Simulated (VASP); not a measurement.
# TaAs in VASP: settings compared, part 3 of 3

VASP 6.6.1.

### 5 Single point, PBEsol (atoms moved at random)

INCAR

```
  PREC = Accurate
  ENCUT = 520
  EDIFF = 1E-6
  ISMEAR = -1
  SIGMA = 0.05
  LREAL = False
  LASPH = True
  NELM = 80
  ALGO = Normal
  ISIF = 2
  LWAVE = False
  LCHARG = False
  GGA = PS
  NBANDS = 24
```

KPOINTS

```
Automatic mesh
0
Gamma
  11 11 11
```

POSCAR

```
TaAs
1.0
   -1.7218133622      1.7218133622      5.8679415361
    1.7218133622     -1.7218133622      5.8679415361
    1.7218133622      1.7218133622     -5.8679415361
Ta As
2 2
Direct
    0.4936280000      0.4864280000     -0.0155190000
    0.2412130000      0.7492350000      0.4944120000
    0.0873090000      0.0729900000     -0.0013210000
    0.8254400000      0.3228480000      0.4874140000
```

Potentials or basis: VASP PAW PBE potentials, release 64 (Ta_pv, As).

Run with:

```bash
cat potpaw_PBE.64/Ta_pv/POTCAR potpaw_PBE.64/As/POTCAR > POTCAR
mpirun -np 1 vasp_std > vasp.out
```

OUTCAR:

```text
PREC = Accurate
   ENCUT = 520
   EDIFF = 1E-6
   ISMEAR = -1
   LREAL = False
   LASPH = True
   NELM = 80
   ISIF = 2
   GGA = PS

 ion  position               nearest neighbor table
   1  0.494  0.486  0.984-   3 2.59   3 2.61   4 2.61   4 2.61   3 2.64   3 2.65   2 3.38   2 3.40
                             2 3.41   2 3.42
   2  0.241  0.749  0.494-   3 2.59   4 2.60   4 2.60   3 2.63   4 2.64   4 2.64   1 3.38   1 3.40
                             1 3.41   1 3.42
   3  0.087  0.073  0.999-   2 2.59   1 2.59   1 2.61   2 2.63   1 2.64   1 2.65
   4  0.825  0.323  0.487-   2 2.60   2 2.60   1 2.61   1 2.61   2 2.64   2 2.64

  LATTYP: Found a body centered tetragonal cell.
 ALAT       =     3.4436267244
 C/A-ratio  =     3.4080009279

  Lattice vectors:

 A1 = (  -1.7218133622,   1.7218133622,   5.8679415361)
 A2 = (   1.7218133622,  -1.7218133622,   5.8679415361)
 A3 = (   1.7218133622,   1.7218133622,  -5.8679415361)

Analysis of symmetry for initial positions (statically):
=====================================================================
 Subroutine PRICEL returns:
 Original cell was already a primitive cell.

 Routine SETGRP: Setting up the symmetry group for a
 body centered tetragonal supercell.

 Subroutine GETGRP returns: Found  1 space group operations
 (whereof  1 operations were pure point group operations)
 out of a pool of 16 trial point group operations.

The static configuration has the point symmetry C_1 .

Analysis of symmetry for dynamics (positions and initial velocities):
=====================================================================
 Subroutine PRICEL returns:
 Original cell was already a primitive cell.

 Routine SETGRP: Setting up the symmetry group for a
 body centered tetragonal supercell.

 Subroutine GETGRP returns: Found  1 space group operations
 (whereof  1 operations were pure point group operations)
 out of a pool of 16 trial point group operations.

The dynamic configuration has the point symmetry C_1 .

 Subroutine INISYM returns: Found  1 space group operations
 (whereof  1 operations are pure point group operations),
 and found     1 'primitive' translations

----------------------------------------------------------------------------------------

                                     Primitive cell

  volume of cell :      69.5854

  direct lattice vectors                    reciprocal lattice vectors
    -1.721813362  1.721813362  5.867941536     0.000000000  0.290391520  0.085208756
     1.721813362 -1.721813362  5.867941536     0.290391520  0.000000000  0.085208756
     1.721813362  1.721813362 -5.867941536     0.290391520  0.290391520  0.000000000

  length of vectors
     6.353111079  6.353111079  6.353111079     0.302634709  0.302634709  0.410675626

  position of ions in fractional coordinates (direct lattice)
     0.493628000  0.486428000  0.984481000
     0.241213000  0.749235000  0.494412000
     0.087309000  0.072990000  0.998679000
     0.825440000  0.322848000  0.487414000

  ion indices of the primitive-cell ions
   primitive index   ion index
                 1           1
                 2           2
                 3           3
                 4           4

[... 21 lines left out ...]
 Subroutine IBZKPT returns following result:
 ===========================================

 Found    666 irreducible k-points:

 Following reciprocal coordinates:
            Coordinates               Weight
  0.000000  0.000000  0.000000      1.000000
  0.090909  0.000000 -0.000000      2.000000
  0.000000  0.090909 -0.000000      2.000000
  0.000000  0.090909 -0.090909      2.000000
  0.090909  0.000000 -0.090909      2.000000
  0.181818  0.000000  0.000000      2.000000
[... 16 lines left out ...]
  0.000000  0.181818 -0.090909      2.000000
  0.090909  0.090909 -0.181818      2.000000
 [... further k-points ...]
   k-points           NKPTS =    666   k-points in BZ     NKDIM =    666   number of bands    NBANDS=     24
   number of dos      NEDOS =    301   number of ions     NIONS =      4
   total plane-waves  NPLWV = 110592
   dimension x,y,z NGX =    48 NGY =   48 NGZ =   48
   dimension x,y,z NGXF=    96 NGYF=   96 NGZF=   96
   ions per type =               2   2
   NGX,Y,Z   is equivalent  to a cutoff of  12.56, 12.56, 12.56 a.u.
   NGXF,Y,Z  is equivalent  to a cutoff of  25.12, 25.12, 25.12 a.u.
 SYSTEM =  unknown system
   PREC   = accura    normal or accurate (medium, high low for compatibility)
   ISTART =      0    job   : 0-new  1-cont  2-samecut
   ICHARG =      2    charge: 1-file 2-atom 10-const
   ISPIN  =      1    spin polarized calculation?
   LNONCOLLINEAR =      F non collinear calculations
   LSORBIT =      F    spin-orbit coupling
   LASPH  =      T    aspherical Exc in radial PAW
   ENCUT  =  520.0 eV  38.22 Ry    6.18 a.u.  11.81 11.81 11.81*2*pi/ulx,y,z
   NELM   =     80;   NELMIN=  2; NELMDL= -5     # of ELM steps
   EDIFF  = 0.1E-05   stopping-criterion for ELM
   LREAL  =      F    real-space projection
   EDIFFG = 0.1E-04   stopping-criterion for IOM
   NSW    =      0    number of steps for IOM
   IBRION =     -1    ionic relax: 0-MD 1-quasi-New 2-CG
   NFREE  =      0    steps in history (QN), initial steepest desc. (CG)
   ISIF   =      2    stress and relaxation
   ISYM   =      2    0-nonsym 1-usesym 2-fastsym
   POTIM  = 0.5000    time-step for ionic-motion
   TEBEG  =    0.0;   TEEND  =   0.0 temperature during run
   PSTRESS=    0.0 pullay stress
   NELECT =      32.0000    total number of electrons
   NUPDOWN=      -1.0000    fix difference up-down
   EMIN   =  10.00;   EMAX   =-10.00  energy-range for DOS
   EFERMI =   0.00;   METHOD = LEGACY
   ISMEAR =    -1;   SIGMA  =   0.05  broadening in eV -4-tet -1-fermi 0-gaus
   EFERMI_NEDOS =   21; number of points for ismear=-14 and -15
   IALGO  =     38    algorithm
   IMIX   =      4    mixing-type and parameters
     AMIX     =   0.40;   BMIX     =  1.00
     AMIX_MAG =   1.60;   BMIX_MAG =  1.00
  volume/ion in A,a.u.               =      17.40       117.40
  Fermi-wavevector in a.u.,A,eV,Ry     =   1.263627  2.387909 21.725142  1.596753
  Thomas-Fermi vector in A             =   2.396974
   LORBIT       =      0    0 simple, 1 ext, 2 COOP (PROOUT), +10 PAW based schemes
   GGA     = PS    functional components
   LHFCALC =     F    Hartree Fock is set to
   AEXX    =    0.0000 exact exchange contribution
   IVDW    =     0    specifies the selected vdW correction
   LEPSILON=     F    determine dielectric tensor
   LRPA    =     F    only Hartree local field effects (RPA)
 non-spin polarized calculation
  energy-cutoff  :      520.00
  volume of cell :       69.59
 maximum number of plane-waves:      1897
   NGX = 23   NGY = 23   NGZ = 23

 number of electron      31.9999999 magnetization

 Free energy of the ion-electron system (eV)
  ---------------------------------------------------
  ext. energy  EPLUGINS =         0.00000000
  ---------------------------------------------------
  free energy    TOTEN  =       -37.69814509 eV

  energy without entropy =      -37.69355323  energy(sigma->0) =      -37.69584916

 E-fermi :   6.8120     XC(G=0): -12.0120

 val. band max:        6.7882257794   @ k =  -0.1818  -0.4545   0.1818
 cond. band min:       6.8191660012   @ k =  -0.1818  -0.4545   0.4545
 fundamental gap:      0.0309402218
 Fermi energy:         6.8120458493

 k-point     1 :       0.0000    0.0000    0.0000
  band No.  band energies     occupation
      1     -28.1143      2.00000
      2     -28.0712      2.00000
      3     -28.0686      2.00000
      4     -27.9213      2.00000
      5     -27.9202      2.00000
      6     -27.8753      2.00000
[... 637 lines left out ...]
     23      10.7553      0.00000
     24      10.9951      0.00000

 [... further k-points ...]

------------------------ aborting loop because EDIFF is reached ----------------------------------------

  FORCE on cell =-STRESS in cart. coord.  units (eV):
  Direction    XX          YY          ZZ          XY          YZ          ZX
  --------------------------------------------------------------------------------------
  -------------------------------------------------------------------------------------
  Total       -1.2488521     -1.2572618     -1.5621590      0.0116685     -0.3596119     -0.2566764
  in kB      -28.7543587    -28.9479882    -35.9681326      0.2686623     -8.2799316     -5.9098801
  external PRESSURE =     -31.2234932 kB  Pullay stress =       0.0000000 kB

 VOLUME and BASIS-vectors are now :
 -----------------------------------------------------------------------------
  energy-cutoff  :      520.00
  volume of cell :       69.59
      direct lattice vectors                 reciprocal lattice vectors
    -1.721813362  1.721813362  5.867941536     0.000000000  0.290391520  0.085208756
     1.721813362 -1.721813362  5.867941536     0.290391520  0.000000000  0.085208756
     1.721813362  1.721813362 -5.867941536     0.290391520  0.290391520  0.000000000

 POSITION                                       TOTAL-FORCE (eV/Angst)
 -----------------------------------------------------------------------------------
      1.68270      1.70749     -0.02597         0.197982      0.284997      0.037789
      1.72600     -0.02343      2.91071        -0.500951      0.100071      0.011074
      1.69488      1.74419     -4.91956         0.046651     -0.378230     -0.061095
     -0.02613      1.70461      3.87797         0.256317     -0.006838      0.012232
 -----------------------------------------------------------------------------------
    total drift:                               -0.000029      0.000037      0.000338

  FREE ENERGIE OF THE ION-ELECTRON SYSTEM (eV)
  ---------------------------------------------------
  free  energy   TOTEN  =       -37.6981450869 eV

  energy  without entropy=      -37.6935532282  energy(sigma->0) =      -37.69584916
```

stdout:

```text
POSCAR found type information on POSCAR TaAs
 POSCAR found :  2 types and       4 ions
 scaLAPACK will be used
 -----------------------------------------------------------------------------
|                                                                             |
|                                                                             |
|     You enforced a specific xc type in the INCAR file but a different       |
|     I HOPE YOU KNOW WHAT YOU ARE DOING!                                     |
|                                                                             |
 -----------------------------------------------------------------------------

 LDA part: xc-table for (Slater+PW92), standard interpolation
 POSCAR, INCAR and KPOINTS ok, starting setup
 FFT: planning ... GRIDC
 FFT: planning ... GRID_SOFT
 FFT: planning ... GRID
 WAVECAR not read
 entering main loop
```

Run time: 24 min. Hardware: 1 thread of AMD EPYC 9R45 (Zen 5), shared host; peak memory 1.1 GiB.

Results:

| Item | Value |
| --- | --- |
| Free energy | -37.6981 eV |
| Pressure | -3.1 GPa |
| Largest force | 0.511 eV/Å |
| Band gap on the k mesh | zero (filled and empty bands touch) |

Forces on the atoms (eV/Å):
```
Ta   0.198  0.285  0.038
Ta  -0.501  0.100  0.011
As   0.047 -0.378 -0.061
As   0.256 -0.007  0.012
```

Stress tensor (GPa, compression positive):
```
-2.88  0.03 -0.59
 0.03 -2.89 -0.83
-0.59 -0.83 -3.60
```

Levels at points of the mesh, in eV from the Fermi level:
| k point | band 14 | band 15 | band 16 | band 17 | band 18 | band 19 |
| --- | --- | --- | --- | --- | --- | --- |
| (0.00, 0.00, 0.00) | -1.97 | -1.61 | -1.59 | 0.92 | 1.58 | 2.31 |

Caveat: the cell differs from its parent crystal (atoms moved at random); the cell stands under tension; the PAW data sets were made with another functional, which shifts forces and pressure a little; spin-orbit coupling is left out, which moves the levels of the heavy elements.

### 6 Relaxation of the atoms, PBE

INCAR

```
SYSTEM = TaAs
PREC = Accurate
ENCUT = 520
EDIFF = 1E-6
ISMEAR = -1
SIGMA = 0.05
LREAL = .FALSE.
LASPH = .TRUE.
NELM = 100
ALGO = Fast
ISIF = 2
LWAVE = .FALSE.
LCHARG = .FALSE.
GGA = PE
IBRION = 2
NSW = 60
EDIFFG = -0.01
```

KPOINTS

```
regular mesh
0
G
  9 9 9
  0 0 0
```

POSCAR

```
TaAs
1.0
   -1.7304224290      1.7304224290      5.8679415361
    1.7304224290     -1.7304224290      5.8679415361
    1.7132042954      1.7132042954     -5.8679415361
Ta As
2 2
Direct
    0.4999673000      0.4999673000      0.0000000000
    0.2499673000      0.7499673000      0.5000000000
    0.0826321200      0.0826321200      0.0000000000
    0.8326321200      0.3326321200      0.5000000000
```

Potentials or basis: VASP PAW PBE potentials, release 64 (Ta_pv, As).

Run with:

```bash
cat potpaw_PBE.64/Ta_pv/POTCAR potpaw_PBE.64/As/POTCAR > POTCAR
mpirun -np 1 vasp_std > vasp.out
```

It took 11 min on 1 thread of Oxide Virtual Turin-like, shared host; peak memory 0.4 GiB.

It converged, with:

```yaml
Free_energy: -35.0980 eV
Energy_gained_by_relaxing: 0.0 meV/atom
Ionic_steps: 2
Pressure_after_relaxing: 2.7 GPa
Largest_force_after_relaxing: 0.004 eV/Å
Band_gap_on_the_k_mesh: 0.01 eV (least direct gap 0.04 eV)
```

Forces in eV/Å, atoms in the order of the input:
```
Ta   0.000  0.000 -0.004
Ta   0.000  0.000 -0.004
As   0.000  0.000  0.004
As   0.000  0.000  0.004
```

Stress tensor (GPa, compression positive):
```
3.03 1.87 0.00
1.87 3.03 0.00
0.00 0.00 1.89
```

Final structure:
```
Ta As
1.0
    -1.73042    1.73042    5.86794
     1.73042   -1.73042    5.86794
     1.71320    1.71320   -5.86794
Ta As
2 2
Direct
  0.50005 0.50005 0.00000
  0.25005 0.75005 0.50000
  0.08254 0.08254 0.00000
  0.83254 0.33254 0.50000
```

Levels at points of the mesh, in eV from the valence-band top:
| k point | band 14 | band 15 | band 16 | band 17 | band 18 | band 19 |
| --- | --- | --- | --- | --- | --- | --- |
| (0.00, 0.00, 0.00) | -1.96 | -1.69 | -1.58 | 0.91 | 1.57 | 2.32 |

Caveat: the smearing spreads over this small gap; spin-orbit coupling is left out, which moves the levels of the heavy elements. A k mesh can miss the band edges.

### 7 Summary

```csv
task,level,cell,k mesh,cutoff (eV),grid for exact exchange (PRECFOCK),share of exact exchange,second try,gap on the mesh (eV),pressure (GPa),largest force (eV/Å)
single point,PBE,"a = 6.358, b = 6.358, c = 6.348 Å, angles 148.5, 148.5, 45.3°, 4 atoms, atomic positions A",9 × 9 × 9,520,-,-,-,0.01,2.7,-
single point,PBE,"a = 6.348, b = 6.348, c = 6.358 Å, angles 148.5, 148.5, 44.9°, 4 atoms, atomic positions A",9 × 9 × 9,520,-,-,-,0.01,2.7,-
single point,PBEsol-based global hybrid with 25 % exact exchange,"a = 6.353 Å, angles 148.6, 148.6, 45.1°, 4 atoms, atomic positions B",6 × 6 × 6,450,Normal,0.25,timeout,0.52,-7.2,0.03
single point,PBEsol,"a = 6.353 Å, angles 148.6, 148.6, 45.1°, 4 atoms, atomic positions C",11 × 11 × 11,520,-,-,-,none,-3.1,0.51
relaxation of the atoms,PBE,"atoms relaxed from a = 6.358, b = 6.358, c = 6.348 Å, angles 148.5, 148.5, 45.3°, 4 atoms, atomic positions B",9 × 9 × 9,520,-,-,-,0.01,2.7,-
```

Alike in all rows: potentials or basis VASP PAW PBE potentials, release 64 (Ta_pv, As); no spin polarisation; smearing fermi-dirac 0.05 eV.

Caveats: spin-orbit coupling is left out, which moves the levels of the heavy elements; the smearing spreads over this small gap (at least some runs); the cell stands under tension (at least some runs); the PAW data sets were made with another functional, which shifts forces and pressure a little (at least some runs).

Absolute energies hang on the potentials; compare differences alone.

The gap in the log of VASP goes by the Fermi energy; the results here count the filled bands.